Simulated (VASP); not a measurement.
Input of a VASP 6.6.1 run:

File POSCAR:

```
Sn
1.0
    0.0000000000      3.2547562903      3.2547562903
    3.2547562903      0.0000000000      3.2547562903
    3.2547562903      3.2547562903      0.0000000000
Sn
2
Direct
    0.7500000000      0.7500000000      0.7500000000
    0.5000000000      0.5000000000      0.5000000000
```

File INCAR.step1:

```
  ALGO = Normal
  EDIFF = 1E-5
  ENCUT = 520
  GGA = PE
  ISIF = 2
  ISMEAR = -1
  LASPH = True
  LREAL = False
  LWAVE = True
  NBANDS = 21
  NELM = 60
  PREC = Accurate
  SIGMA = 0.05
```

Contents of INCAR.step2:

```
  AEXX = 0.2
  AGGAC = 0.81
  AGGAX = 0.72
  ALDAC = 0.19
  ALGO = Normal
  EDIFF = 1E-6
  ENCUT = 520
  GGA = B5
  ISIF = 2
  ISMEAR = -1
  ISTART = 1
  LASPH = True
  LCHARG = True
  LELF = True
  LHFCALC = True
  LREAL = False
  LVHAR = True
  LWAVE = False
  NBANDS = 21
  NELM = 60
  PREC = Accurate
  PRECFOCK = Normal
  SIGMA = 0.05
```

KPOINTS

```
k-points
0
Gamma
  4 4 4
```

Potentials or basis: VASP PAW PBE potentials, release 64 (Sn_d).

Launch:

```console
$ cat potpaw_PBE.64/Sn_d/POTCAR > POTCAR
$ cp INCAR.step1 INCAR
$ mpirun -np 1 vasp_std > vasp.out
$ cp INCAR.step2 INCAR
$ mpirun -np 1 vasp_std > vasp.out
```

(1) What does it give for the pressure?

(2) What does it give for the band gap on the k mesh?

Results:

(1) 3.8 GPa.

(2) zero (filled and empty bands touch).

Caveat: the k points lie up to 0.42 Å⁻¹ apart; the PAW data sets were made with another functional, which shifts forces and pressure a little; spin-orbit coupling is left out, which moves the levels of the heavy elements.

The B3LYP5 single point behind this (2 atoms in its input) needed 13 min on one MPI rank of Intel Xeon Platinum 8488C (Sapphire Rapids). The host was shared with other jobs, which can slow a run.
